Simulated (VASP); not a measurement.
# In (Fm-3m) in VASP: single point with PBE

Aim: the single point of In with PBE.

Everything below comes from runs of VASP 6.6.1. Logs are shortened: lines on timing, memory, paths and dates and some standing lists are left out, and cuts for length are marked.

## 1. The cell of the first run

It takes space group Fm-3m (No. 225, cubic). The conventional cell has a = 4.791 Å, b = 4.791 Å, c = 4.791 Å, α = 90.00°, β = 90.00°, γ = 90.00°. In (site symmetry m-3m) has 12 In at 3.39 Å within 4.5 Å.

This isn't the form of In at room conditions, which is tetragonal.

## 2. Single point, PBE, non-collinear spin, zero start, spin-orbit coupling

Input file POSCAR:

```
In
1.0
    0.0000000000      2.3954566354      2.3954566354
    2.3954566354      0.0000000000      2.3954566354
    2.3954566354      2.3954566354      0.0000000000
In
1
Direct
    0.0000000000      0.0000000000      0.0000000000
```

Input file INCAR.step1:

```
SYSTEM = In
  PREC = Accurate
  ENCUT = 520
  EDIFF = 1E-6
  ISMEAR = 0
  SIGMA = 0.05
  LREAL = .False.
  LASPH = .True.
  NELM = 150
  ALGO = Normal
  ISIF = 2
  LWAVE = .False.
  LCHARG = .True.
  MAGMOM = 0 0 0
  LSORBIT = .True.
  GGA_COMPAT = .False.
  LORBMOM = .True.
  GGA = PE
  NBANDS = 24
```

Input file KPOINTS.step1:

```
regular mesh
0
Gamma
  16 16 16
  0 0 0
```

Input file INCAR.step2:

```
SYSTEM = In
  PREC = Accurate
  ENCUT = 520
  EDIFF = 1E-6
  ISMEAR = -5
  SIGMA = 0.05
  LREAL = .False.
  LASPH = .True.
  NELM = 150
  ALGO = Normal
  ISIF = 2
  LWAVE = .False.
  LCHARG = .False.
  MAGMOM = 0 0 0
  LORBIT = 11
  LSORBIT = .True.
  GGA_COMPAT = .False.
  LORBMOM = .True.
  GGA = PE
  NEDOS = 1001
  ICHARG = 11
```

Input file KPOINTS.step2:

```
regular mesh
0
Gamma
  24 24 24
  0 0 0
```

Potentials or basis: VASP PAW PBE potentials, release 64 (In_d).

Started as:

```console
> cat potpaw_PBE.64/In_d/POTCAR > POTCAR
> cp INCAR.step1 INCAR
> cp KPOINTS.step1 KPOINTS
> mpirun -np 1 vasp_ncl > vasp.out
> cp INCAR.step2 INCAR
> cp KPOINTS.step2 KPOINTS
> mpirun -np 1 vasp_ncl > vasp.out
```

OUTCAR:

```text
SYSTEM = In
   PREC = Accurate
   ENCUT = 520
   EDIFF = 1E-6
   ISMEAR = -5
   LREAL = .False.
   LASPH = .True.
   NELM = 150
   ISIF = 2
   LORBIT = 11
   LSORBIT = .True.
   GGA = PE
   ICHARG = 11

 ion  position               nearest neighbor table
   1  0.000  0.000  0.000-

  LATTYP: Found a face centered cubic cell.
 ALAT       =     4.7909132708

  Lattice vectors:

 A1 = (   0.0000000000,   2.3954566354,   2.3954566354)
 A2 = (   2.3954566354,   0.0000000000,   2.3954566354)
 A3 = (   2.3954566354,   2.3954566354,   0.0000000000)

Analysis of symmetry for initial positions (statically):
=====================================================================
 Subroutine PRICEL returns:
 Original cell was already a primitive cell.

 Routine SETGRP: Setting up the symmetry group for a
 face centered cubic supercell.

 Subroutine GETGRP returns: Found 48 space group operations
 (whereof 48 operations were pure point group operations)
 out of a pool of 48 trial point group operations.

The static configuration has the point symmetry O_h .

Analysis of symmetry for dynamics (positions and initial velocities):
=====================================================================
 Subroutine PRICEL returns:
 Original cell was already a primitive cell.

 Routine SETGRP: Setting up the symmetry group for a
 face centered cubic supercell.

 Subroutine GETGRP returns: Found 48 space group operations
 (whereof 48 operations were pure point group operations)
 out of a pool of 48 trial point group operations.

The dynamic configuration has the point symmetry O_h .

Analysis of structural, dynamic, and magnetic symmetry:
=====================================================================
 Subroutine PRICEL returns:
 Original cell was already a primitive cell.

 Routine SETGRP: Setting up the symmetry group for a
 face centered cubic supercell.

 Subroutine GETGRP returns: Found 48 space group operations
 (whereof 48 operations were pure point group operations)
 out of a pool of 48 trial point group operations.

The overall configuration has the point symmetry O_h .

 Subroutine INISYM returns: Found 48 space group operations
 (whereof 48 operations are pure point group operations),
 and found     1 'primitive' translations

----------------------------------------------------------------------------------------

                                     Primitive cell

  volume of cell :      27.4913

  direct lattice vectors                    reciprocal lattice vectors
     0.000000000  2.395456635  2.395456635    -0.208728471  0.208728471  0.208728471
     2.395456635  0.000000000  2.395456635     0.208728471 -0.208728471  0.208728471
     2.395456635  2.395456635  0.000000000     0.208728471  0.208728471 -0.208728471

  length of vectors
     3.387687262  3.387687262  3.387687262     0.361528316  0.361528316  0.361528316

  position of ions in fractional coordinates (direct lattice)
     0.000000000  0.000000000  0.000000000

  ion indices of the primitive-cell ions
   primitive index   ion index
                 1           1

----------------------------------------------------------------------------------------

 KPOINTS: regular mesh

Automatic generation of k-mesh.
 Grid dimensions read from file:
 generate k-points for:   24   24   24

 Generating k-lattice:

  Cartesian coordinates                     Fractional coordinates (reciprocal lattice)
    -0.008697020  0.008697020  0.008697020     0.041666667  0.000000000  0.000000000
     0.008697020 -0.008697020  0.008697020     0.000000000  0.041666667  0.000000000
     0.008697020  0.008697020 -0.008697020     0.000000000  0.000000000  0.041666667

  Length of vectors
     0.015063680  0.015063680  0.015063680

  Shift w.r.t. Gamma in fractional coordinates (k-lattice)
     0.000000000  0.000000000  0.000000000

 TETIRR: Found   1864 inequivalent tetrahedra from    82944

 Subroutine IBZKPT returns following result:
 ===========================================

 Found    413 irreducible k-points:

 Following reciprocal coordinates:
            Coordinates               Weight
  0.000000  0.000000  0.000000      1.000000
  0.041667  0.000000  0.000000      8.000000
  0.083333  0.000000  0.000000      8.000000
  0.125000  0.000000  0.000000      8.000000
  0.166667  0.000000  0.000000      8.000000
  0.208333  0.000000  0.000000      8.000000
[... 16 lines left out ...]
  0.416667  0.041667  0.000000     24.000000
  0.458333  0.041667  0.000000     24.000000
 [... further k-points ...]
   k-points           NKPTS =    413   k-points in BZ     NKDIM =    413   number of bands    NBANDS=     20
   number of dos      NEDOS =   1001   number of ions     NIONS =      1
   total plane-waves  NPLWV =  21952
   dimension x,y,z NGX =    28 NGY =   28 NGZ =   28
   dimension x,y,z NGXF=    56 NGYF=   56 NGZF=   56
   ions per type =               1
   NGX,Y,Z   is equivalent  to a cutoff of  13.74, 13.74, 13.74 a.u.
   NGXF,Y,Z  is equivalent  to a cutoff of  27.48, 27.48, 27.48 a.u.
 SYSTEM =  In
   PREC   = accura    normal or accurate (medium, high low for compatibility)
   ISTART =      0    job   : 0-new  1-cont  2-samecut
   ICHARG =     11    charge: 1-file 2-atom 10-const
   ISPIN  =      1    spin polarized calculation?
   LNONCOLLINEAR =      T non collinear calculations
   LSORBIT =      T    spin-orbit coupling
   LASPH  =      T    aspherical Exc in radial PAW
   ENCUT  =  520.0 eV  38.22 Ry    6.18 a.u.   6.30  6.30  6.30*2*pi/ulx,y,z
   NELM   =    150;   NELMIN=  2; NELMDL=  0     # of ELM steps
   EDIFF  = 0.1E-05   stopping-criterion for ELM
   LREAL  =      F    real-space projection
   EDIFFG = 0.1E-04   stopping-criterion for IOM
   NSW    =      0    number of steps for IOM
   IBRION =     -1    ionic relax: 0-MD 1-quasi-New 2-CG
   NFREE  =      0    steps in history (QN), initial steepest desc. (CG)
   ISIF   =      2    stress and relaxation
   ISYM   =      2    0-nonsym 1-usesym 2-fastsym
   POTIM  = 0.5000    time-step for ionic-motion
   TEBEG  =    0.0;   TEEND  =   0.0 temperature during run
   PSTRESS=    0.0 pullay stress
   NELECT =      13.0000    total number of electrons
   NUPDOWN=      -1.0000    fix difference up-down
   EMIN   =  10.00;   EMAX   =-10.00  energy-range for DOS
   EFERMI =   0.00;   METHOD = LEGACY
   ISMEAR =    -5;   SIGMA  =   0.05  broadening in eV -4-tet -1-fermi 0-gaus
   EFERMI_NEDOS =   21; number of points for ismear=-14 and -15
   IALGO  =     38    algorithm
   IMIX   =      4    mixing-type and parameters
     AMIX     =   0.40;   BMIX     =  1.00
     AMIX_MAG =   1.60;   BMIX_MAG =  1.00
  volume/ion in A,a.u.               =      27.49       185.52
  Fermi-wavevector in a.u.,A,eV,Ry     =   1.275433  2.410219 22.132995  1.626729
  Thomas-Fermi vector in A             =   2.408145
   LORBIT       =     11    0 simple, 1 ext, 2 COOP (PROOUT), +10 PAW based schemes
   GGA     = PE    functional components
   LHFCALC =     F    Hartree Fock is set to
   AEXX    =    0.0000 exact exchange contribution
   IVDW    =     0    specifies the selected vdW correction
   LEPSILON=     F    determine dielectric tensor
   LRPA    =     F    only Hartree local field effects (RPA)
 Fermi weights with tetrahedron method with Bloechl corrections
  energy-cutoff  :      520.00
  volume of cell :       27.49
 maximum number of plane-waves:      1514
 NGX is ok and might be reduce to    28

 number of electron      12.9999997 magnetization       0.0000000     -0.0000000      0.0000000

 Free energy of the ion-electron system (eV)
  ---------------------------------------------------
  ext. energy  EPLUGINS =         0.00000000
  ---------------------------------------------------
  free energy    TOTEN  =        -2.59418769 eV

  energy without entropy =       -2.59418769  energy(sigma->0) =       -2.59418769

 E-fermi :   6.9804     XC(G=0): -10.0186

 val. band max:        7.0698973748   @ k =  -0.2917   0.3333   0.0417
 cond. band min:       6.8316867920   @ k =  -0.3333   0.3750   0.0417
 fundamental gap:     -0.2382105828
 Fermi energy:         6.9803628580

 k-point     1 :       0.0000    0.0000    0.0000
  band No.  band energies     occupation
      1      -8.0676      1.00000
      2      -8.0676      1.00000
      3      -8.0676      1.00000
      4      -8.0676      1.00000
      5      -7.2738      1.00000
      6      -7.2738      1.00000
[... 12 lines left out ...]
     19      18.3872      0.00000
     20      18.3872      0.00000

 k-point     2 :       0.0417    0.0000    0.0000
  band No.  band energies     occupation
      1      -8.0671      1.00000
      2      -8.0671      1.00000
      3      -8.0661      1.00000
      4      -8.0661      1.00000
      5      -7.2720      1.00000
      6      -7.2720      1.00000
[... 12 lines left out ...]
     19      18.2532      0.00000
     20      18.2532      0.00000
[... 465 lines left out ...]
      3      -8.0148      1.00000
      4      -8.0148      1.00000
      5      -7.2615      1.00000
      6      -7.2615      1.00000
[... 12 lines left out ...]
     19      17.4302      0.00000
     20      17.4302      0.00000

 k-point    24 :       0.4583    0.0417    0.0000
  band No.  band energies     occupation
      1      -8.0598      1.00000
      2      -8.0598      1.00000
      3      -8.0134      1.00000
      4      -8.0134      1.00000
      5      -7.2668      1.00000
      6      -7.2668      1.00000
[... 12 lines left out ...]
     19      17.3677      0.00000
     20      17.3677      0.00000

 [... further k-points ...]

------------------------ aborting loop because EDIFF is reached ----------------------------------------

  FORCE on cell =-STRESS in cart. coord.  units (eV):
  Direction    XX          YY          ZZ          XY          YZ          ZX
  --------------------------------------------------------------------------------------
  -------------------------------------------------------------------------------------
  Total       -0.0163393     -0.0163393     -0.0163393      0.0000000      0.0000000      0.0000000
  in kB       -0.9522451     -0.9522451     -0.9522451      0.0000000      0.0000000      0.0000000
  external PRESSURE =      -0.9522451 kB  Pullay stress =       0.0000000 kB

 VOLUME and BASIS-vectors are now :
 -----------------------------------------------------------------------------
  energy-cutoff  :      520.00
  volume of cell :       27.49
      direct lattice vectors                 reciprocal lattice vectors
     0.000000000  2.395456635  2.395456635    -0.208728471  0.208728471  0.208728471
     2.395456635  0.000000000  2.395456635     0.208728471 -0.208728471  0.208728471
     2.395456635  2.395456635  0.000000000     0.208728471  0.208728471 -0.208728471

 POSITION                                       TOTAL-FORCE (eV/Angst)
 -----------------------------------------------------------------------------------
      0.00000      0.00000      0.00000         0.000000      0.000000     -0.000000
 -----------------------------------------------------------------------------------
    total drift:                                0.000000     -0.000000     -0.000000

  FREE ENERGIE OF THE ION-ELECTRON SYSTEM (eV)
  ---------------------------------------------------
  free  energy   TOTEN  =        -2.5941876861 eV

  energy  without entropy=       -2.5941876861  energy(sigma->0) =       -2.59418769

 orbital moment (x)

 # of ion     p       d       tot
 ----------------------------------------
  1         0.000   0.000   0.000
 ----------------------------------------
            0.000   0.000   0.000

 orbital moment (y)

 # of ion     p       d       tot
 ----------------------------------------
  1         0.000  -0.000  -0.000
 ----------------------------------------
            0.000  -0.000  -0.000

 orbital moment (z)

 # of ion     p       d       tot
 ----------------------------------------
  1         0.000  -0.000  -0.000
 ----------------------------------------
            0.000  -0.000  -0.000

 Spin-Orbit-Coupling matrix elements

 Ion:    1  E_soc:     -0.0714947
 l=   1
     0.0000000    -0.0056329    -0.0056329
    -0.0056329     0.0000000    -0.0056329
    -0.0056329    -0.0056329     0.0000000
 l=   2
     0.0000000    -0.0012442     0.0000000    -0.0012442    -0.0050387
    -0.0012442     0.0000000    -0.0037790    -0.0012442    -0.0012597
     0.0000000    -0.0037790     0.0000000    -0.0037790     0.0000000
    -0.0012442    -0.0012442    -0.0037790     0.0000000    -0.0012597
    -0.0050387    -0.0012597     0.0000000    -0.0012597     0.0000000
 l=   3
     0.0000000     0.0000000     0.0000000     0.0000000     0.0000000     0.0000000     0.0000000
     0.0000000     0.0000000     0.0000000     0.0000000     0.0000000     0.0000000     0.0000000
     0.0000000     0.0000000     0.0000000     0.0000000     0.0000000     0.0000000     0.0000000
     0.0000000     0.0000000     0.0000000     0.0000000     0.0000000     0.0000000     0.0000000
     0.0000000     0.0000000     0.0000000     0.0000000     0.0000000     0.0000000     0.0000000
     0.0000000     0.0000000     0.0000000     0.0000000     0.0000000     0.0000000     0.0000000
     0.0000000     0.0000000     0.0000000     0.0000000     0.0000000     0.0000000     0.0000000

 total charge

# of ion       s       p       d       tot
------------------------------------------
    1        1.006   0.463   9.846  11.316

 magnetization (x)

# of ion       s       p       d       tot
------------------------------------------
    1       -0.000  -0.000   0.000  -0.000

 magnetization (y)

# of ion       s       p       d       tot
------------------------------------------
    1       -0.000   0.000   0.000  -0.000

 magnetization (z)

# of ion       s       p       d       tot
------------------------------------------
    1       -0.000   0.000   0.000  -0.000
```

Wall time 18 min (1 thread of AMD EPYC 7R43 (Zen 3), shared host); peak memory 0.44 GiB.

What came out:

```
Net moment                                            : 0.00 μB per cell
Valence electrons inside the program's atomic spheres : In 11.32
```

Moments on the atoms (μB; x, y, z):
```
In  0.00 0.00 0.00
```
